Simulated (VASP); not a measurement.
# LaAg (P1) in VASP: single point with LDA

Aim: the single point of LaAg with LDA.

All numbers are computed with VASP 6.6.1; they aren't measurements. Logs are shortened: lines on timing, memory, paths and dates and some standing lists are left out, and cuts for length are marked.

## Step 1: The cell of the first run

The typed cell holds 2 atoms: a = 3.800 Å, b = 3.862 Å, c = 3.929 Å, α = 90.57°, β = 90.01°, γ = 91.21°.

## Step 2: Single point, LDA

Input file POSCAR:

```
LaAg
1.0
    3.7998415400     -0.0406122500     -0.0004391500
   -0.0406122500      3.8613222300     -0.0192884900
   -0.0004391500     -0.0192884900      3.9293054400
Ag La
1 1
Direct
    0.9948920000      0.0061270000      0.9928830000
    0.4979900000      0.4941120000      0.4959460000
```

Input file INCAR.step1:

```
  PREC = Accurate
  ENCUT = 400
  EDIFF = 1E-6
  ISMEAR = -1
  SIGMA = 0.1
  LREAL = F
  LASPH = T
  NELM = 200
  ALGO = Normal
  ISIF = 2
  LWAVE = F
  LCHARG = T
  LMAXMIX = 6
  GGA = CA
  NBANDS = 18
  GGA_COMPAT = F
  NEDOS = 2001
  LORBIT = 11
```

Input file KPOINTS.step1:

```
Automatic mesh
0
Gamma
  5 5 5
  0 0 0.5
```

Input file INCAR.step2:

```
  PREC = Accurate
  ENCUT = 400
  EDIFF = 1E-6
  ISMEAR = -5
  SIGMA = 0.1
  LREAL = F
  LASPH = T
  NELM = 200
  ALGO = Normal
  ISIF = 2
  LWAVE = F
  LCHARG = F
  LMAXMIX = 6
  GGA = CA
  LORBIT = 11
  NEDOS = 2001
  ICHARG = 11
  GGA_COMPAT = F
```

Input file KPOINTS.step2:

```
Automatic mesh
0
Gamma
  8 8 8
```

Potentials or basis: VASP PAW LDA potentials, release 64 (Ag, La).

The run is started by

```console
$ cat potpaw_LDA.64/Ag/POTCAR potpaw_LDA.64/La/POTCAR > POTCAR
$ cp INCAR.step1 INCAR
$ cp KPOINTS.step1 KPOINTS
$ mpirun -np 1 vasp_std > vasp.out
$ cp INCAR.step2 INCAR
$ cp KPOINTS.step2 KPOINTS
$ mpirun -np 1 vasp_std > vasp.out
```

OUTCAR:

```text
PREC = Accurate
   ENCUT = 400
   EDIFF = 1E-6
   ISMEAR = -5
   LREAL = F
   LASPH = T
   NELM = 200
   ISIF = 2
   GGA = CA
   LORBIT = 11
   ICHARG = 11

 ion  position               nearest neighbor table
   1  0.995  0.006  0.993-   2 3.30   2 3.31   2 3.32   2 3.33   2 3.34   2 3.36   2 3.39   2 3.42

   2  0.498  0.494  0.496-   1 3.30   1 3.31   1 3.32   1 3.33   1 3.34   1 3.36   1 3.39   1 3.42

  LATTYP: Found a triclinic cell.
 ALAT       =     5.3600390657
 B/A-ratio  =     0.7089609874
 C/A-ratio  =     0.7330828672
 COS(alpha) =     0.0001748557
 COS(beta)  =     0.0072579174
 COS(gamma) =     0.6936859696

  Lattice vectors:

 A1 = (   3.7592292900,   3.8207099800,  -0.0197276400)
 A2 = (   3.7998415400,  -0.0406122500,  -0.0004391500)
 A3 = (   0.0004391500,   0.0192884900,  -3.9293054400)

Analysis of symmetry for initial positions (statically):
=====================================================================
 Subroutine PRICEL returns:
 Original cell was already a primitive cell.

 Routine SETGRP: Setting up the symmetry group for a
 triclinic supercell.

 Subroutine GETGRP returns: Found  1 space group operations
 (whereof  1 operations were pure point group operations)
 out of a pool of  2 trial point group operations.

The static configuration has the point symmetry C_1 .

Analysis of symmetry for dynamics (positions and initial velocities):
=====================================================================
 Subroutine PRICEL returns:
 Original cell was already a primitive cell.

 Routine SETGRP: Setting up the symmetry group for a
 triclinic supercell.

 Subroutine GETGRP returns: Found  1 space group operations
 (whereof  1 operations were pure point group operations)
 out of a pool of  2 trial point group operations.

The dynamic configuration has the point symmetry C_1 .

 Subroutine INISYM returns: Found  1 space group operations
 (whereof  1 operations are pure point group operations),
 and found     1 'primitive' translations

----------------------------------------------------------------------------------------

                                     Primitive cell

  volume of cell :      57.6445

  direct lattice vectors                    reciprocal lattice vectors
     3.799841540 -0.040612250 -0.000439150     0.263198463  0.002768459  0.000043006
    -0.040612250  3.861322230 -0.019288490     0.002768459  0.259014116  0.001271779
    -0.000439150 -0.019288490  3.929305440     0.000043006  0.001271779  0.254504152

  length of vectors
     3.800058589  3.861583971  3.929352807     0.263213026  0.259032033  0.254507333

  position of ions in fractional coordinates (direct lattice)
     0.994892000  0.006127000  0.992883000
     0.497990000  0.494112000  0.495946000

  ion indices of the primitive-cell ions
   primitive index   ion index
                 1           1
                 2           2

----------------------------------------------------------------------------------------

 KPOINTS: Automatic mesh

Automatic generation of k-mesh.
 Grid dimensions read from file:
 generate k-points for:    8    8    8

 Generating k-lattice:

  Cartesian coordinates                     Fractional coordinates (reciprocal lattice)
     0.032899808  0.000346057  0.000005376     0.125000000  0.000000000  0.000000000
     0.000346057  0.032376765  0.000158972     0.000000000  0.125000000 -0.000000000
     0.000005376  0.000158972  0.031813019    -0.000000000  0.000000000  0.125000000

  Length of vectors
     0.032901628  0.032379004  0.031813417

  Shift w.r.t. Gamma in fractional coordinates (k-lattice)
     0.000000000  0.000000000  0.000000000

 TETIRR: Found   1536 inequivalent tetrahedra from     3072

 Subroutine IBZKPT returns following result:
 ===========================================

 Found    260 irreducible k-points:

 Following reciprocal coordinates:
            Coordinates               Weight
  0.000000  0.000000  0.000000      1.000000
  0.125000  0.000000 -0.000000      2.000000
  0.250000  0.000000 -0.000000      2.000000
  0.375000  0.000000 -0.000000      2.000000
  0.500000  0.000000 -0.000000      1.000000
  0.000000  0.125000 -0.000000      2.000000
[... 16 lines left out ...]
  0.125000  0.375000 -0.000000      2.000000
  0.250000  0.375000 -0.000000      2.000000
 [... further k-points ...]
   k-points           NKPTS =    260   k-points in BZ     NKDIM =    260   number of bands    NBANDS=     15
   number of dos      NEDOS =   2001   number of ions     NIONS =      2
   total plane-waves  NPLWV =  21952
   dimension x,y,z NGX =    28 NGY =   28 NGZ =   28
   dimension x,y,z NGXF=    56 NGYF=   56 NGZF=   56
   ions per type =               1   1
   NGX,Y,Z   is equivalent  to a cutoff of  12.25, 12.05, 11.85 a.u.
   NGXF,Y,Z  is equivalent  to a cutoff of  24.50, 24.11, 23.69 a.u.
 SYSTEM =  unknown system
   PREC   = accura    normal or accurate (medium, high low for compatibility)
   ISTART =      0    job   : 0-new  1-cont  2-samecut
   ICHARG =     11    charge: 1-file 2-atom 10-const
   ISPIN  =      1    spin polarized calculation?
   LNONCOLLINEAR =      F non collinear calculations
   LSORBIT =      F    spin-orbit coupling
   LASPH  =      T    aspherical Exc in radial PAW
   ENCUT  =  400.0 eV  29.40 Ry    5.42 a.u.   6.20  6.30  6.41*2*pi/ulx,y,z
   NELM   =    200;   NELMIN=  2; NELMDL=  0     # of ELM steps
   EDIFF  = 0.1E-05   stopping-criterion for ELM
   LREAL  =      F    real-space projection
   EDIFFG = 0.1E-04   stopping-criterion for IOM
   NSW    =      0    number of steps for IOM
   IBRION =     -1    ionic relax: 0-MD 1-quasi-New 2-CG
   NFREE  =      0    steps in history (QN), initial steepest desc. (CG)
   ISIF   =      2    stress and relaxation
   ISYM   =      2    0-nonsym 1-usesym 2-fastsym
   POTIM  = 0.5000    time-step for ionic-motion
   TEBEG  =    0.0;   TEEND  =   0.0 temperature during run
   PSTRESS=    0.0 pullay stress
   NELECT =      22.0000    total number of electrons
   NUPDOWN=      -1.0000    fix difference up-down
   EMIN   =  10.00;   EMAX   =-10.00  energy-range for DOS
   EFERMI =   0.00;   METHOD = LEGACY
   ISMEAR =    -5;   SIGMA  =   0.10  broadening in eV -4-tet -1-fermi 0-gaus
   EFERMI_NEDOS =   21; number of points for ismear=-14 and -15
   IALGO  =     38    algorithm
   IMIX   =      4    mixing-type and parameters
     AMIX     =   0.40;   BMIX     =  1.00
     AMIX_MAG =   1.60;   BMIX_MAG =  1.00
  volume/ion in A,a.u.               =      28.82       194.50
  Fermi-wavevector in a.u.,A,eV,Ry     =   1.187490  2.244030 19.186001  1.410131
  Thomas-Fermi vector in A             =   2.323640
   LORBIT       =     11    0 simple, 1 ext, 2 COOP (PROOUT), +10 PAW based schemes
   GGA     = CA    functional components
   LHFCALC =     F    Hartree Fock is set to
   AEXX    =    0.0000 exact exchange contribution
   IVDW    =     0    specifies the selected vdW correction
   LEPSILON=     F    determine dielectric tensor
   LRPA    =     F    only Hartree local field effects (RPA)
 non-spin polarized calculation
 Fermi weights with tetrahedron method with Bloechl corrections
  energy-cutoff  :      400.00
  volume of cell :       57.64
 maximum number of plane-waves:      1062
 NGX is ok and might be reduce to    28

 number of electron      21.9999997 magnetization

 Free energy of the ion-electron system (eV)
  ---------------------------------------------------
  ext. energy  EPLUGINS =         0.00000000
  ---------------------------------------------------
  free energy    TOTEN  =        -9.64226686 eV

  energy without entropy =       -9.64226686  energy(sigma->0) =       -9.64226686

 E-fermi :   7.3320     XC(G=0): -10.3889

 val. band max:        7.4565664472   @ k =   0.2500   0.2500   0.1250
 cond. band min:       7.2396084766   @ k =   0.3750   0.2500   0.2500
 fundamental gap:     -0.2169579706
 Fermi energy:         7.3319612860

 k-point     1 :       0.0000    0.0000    0.0000
  band No.  band energies     occupation
      1     -25.7333      2.00000
      2      -9.2053      2.00000
      3      -9.1703      2.00000
      4      -9.1237      2.00000
      5       2.2449      2.00000
      6       2.2778      2.00000
      7       2.2934      2.00000
      8       2.7783      2.00000
      9       2.8345      2.00000
     10       2.8593      2.00000
     11       7.4532      0.00000
     12       7.5497      0.00000
     13       8.6110      0.00000
     14       8.6283      0.00000
     15       8.6523      0.00000

 k-point     2 :       0.1250    0.0000   -0.0000
  band No.  band energies     occupation
      1     -25.7249      2.00000
      2      -9.2380      2.00000
      3      -9.1968      2.00000
      4      -9.1605      2.00000
      5       2.3082      2.00000
      6       2.3781      2.00000
      7       2.4972      2.00000
      8       2.7826      2.00000
      9       2.8306      2.00000
     10       2.8493      2.00000
     11       7.5083      0.00000
     12       7.6078      0.00000
     13       8.5894      0.00000
     14       8.6071      0.00000
     15       8.6391      0.00000

 k-point     3 :       0.2500    0.0000   -0.0000
  band No.  band energies     occupation
      1     -25.7047      2.00000
      2      -9.4973      2.00000
      3      -9.1762      2.00000
      4      -9.1406      2.00000
      5       2.3844      2.00000
      6       2.5862      2.00000
      7       2.7854      2.00000
      8       2.8232      2.00000
      9       2.8349      2.00000
     10       3.1734      2.00000
     11       7.4491      0.52430
     12       7.6358      0.00000
     13       8.4403      0.00000
     14       8.5907      0.00000
     15       8.6529      0.00000

 k-point     4 :       0.3750    0.0000   -0.0000
  band No.  band energies     occupation
      1     -25.6842      2.00000
      2      -9.7412      2.00000
      3      -9.1555      2.00000
      4      -9.1201      2.00000
      5       2.4639      2.00000
      6       2.7746      2.00000
      7       2.7807      2.00000
      8       2.8122      2.00000
      9       2.8459      2.00000
     10       4.1628      2.00000
     11       6.7112      2.10216
     12       7.3842      0.00000
     13       8.5207      0.00000
     14       8.5647      0.00000
     15       8.6161      0.00000
[... 307 lines left out ...]
 k-point    22 :       0.0000    0.3750   -0.0000
  band No.  band energies     occupation
      1     -25.6923      2.00000
      2      -9.7150      2.00000
      3      -9.1637      2.00000
      4      -9.0845      2.00000
      5       2.4560      2.00000
      6       2.7513      2.00000
      7       2.7837      2.00000
      8       2.8245      2.00000
      9       2.8660      2.00000
     10       4.1239      2.00000
     11       6.5928      2.13611
     12       7.3176      0.09846
     13       8.5377      0.00000
     14       8.5631      0.00000
     15       8.6257      0.00000

 k-point    23 :       0.1250    0.3750   -0.0000
  band No.  band energies     occupation
      1     -25.6842      2.00000
      2      -9.6993      2.00000
      3      -9.1883      2.00000
      4      -9.1531      2.00000
      5       2.4931      2.00000
      6       2.7187      2.00000
      7       2.7501      2.00000
      8       2.7949      2.00000
      9       2.8290      2.00000
     10       4.3559      2.00000
     11       6.5859      2.13235
     12       7.5230     -0.02246
     13       8.5001      0.00000
     14       8.5632      0.00000
     15       8.5710      0.00000

 k-point    24 :       0.2500    0.3750   -0.0000
  band No.  band energies     occupation
      1     -25.6649      2.00000
      2      -9.6587      2.00000
      3      -9.4268      2.00000
      4      -9.1268      2.00000
      5       2.4889      2.00000
      6       2.5764      2.00000
      7       2.6648      2.00000
      8       2.7405      2.00000
      9       2.9060      2.00000
     10       4.6928      2.00000
     11       6.7491      2.01303
     12       8.0711      0.00000
     13       8.3629      0.00000
     14       8.5717      0.00000
     15       8.5925      0.00000

 [... further k-points ...]

------------------------ aborting loop because EDIFF is reached ----------------------------------------

  FORCE on cell =-STRESS in cart. coord.  units (eV):
  Direction    XX          YY          ZZ          XY          YZ          ZX
  --------------------------------------------------------------------------------------
  -------------------------------------------------------------------------------------
  Total       -1.9886681     -2.2727280     -2.4092479      0.1250341      0.0448006      0.0152989
  in kB      -55.2732569    -63.1684472    -66.9628978      3.4752107      1.2451939      0.4252185
  external PRESSURE =     -61.8015340 kB  Pullay stress =       0.0000000 kB

 VOLUME and BASIS-vectors are now :
 -----------------------------------------------------------------------------
  energy-cutoff  :      400.00
  volume of cell :       57.64
      direct lattice vectors                 reciprocal lattice vectors
     3.799841540 -0.040612250 -0.000439150     0.263198463  0.002768459  0.000043006
    -0.040612250  3.861322230 -0.019288490     0.002768459  0.259014116  0.001271779
    -0.000439150 -0.019288490  3.929305440     0.000043006  0.001271779  0.254504152

 POSITION                                       TOTAL-FORCE (eV/Angst)
 -----------------------------------------------------------------------------------
      3.77975     -0.03590      3.90079         0.008764     -0.056338      0.012835
      1.87200      1.87814      1.93897        -0.008764      0.056338     -0.012835
 -----------------------------------------------------------------------------------
    total drift:                                0.000299     -0.001182      0.000234

  FREE ENERGIE OF THE ION-ELECTRON SYSTEM (eV)
  ---------------------------------------------------
  free  energy   TOTEN  =        -9.6422668586 eV

  energy  without entropy=       -9.6422668586  energy(sigma->0) =       -9.64226686

 total charge

# of ion       s       p       d       f       tot
--------------------------------------------------
    1        0.562   0.247   9.063   0.000   9.872
    2        2.068   5.602   0.671   0.114   8.456
--------------------------------------------------
tot          2.631   5.849   9.734   0.114  18.327
```

Wall time 2.3 min (1 thread of Intel Xeon 8481C, shared host); peak memory 0.31 GiB.

What came out:

```
Valence electrons inside the program's atomic spheres : Ag 9.87; La 8.46
```

Caveat: spin-orbit coupling is left out, which moves the levels of the heavy elements.
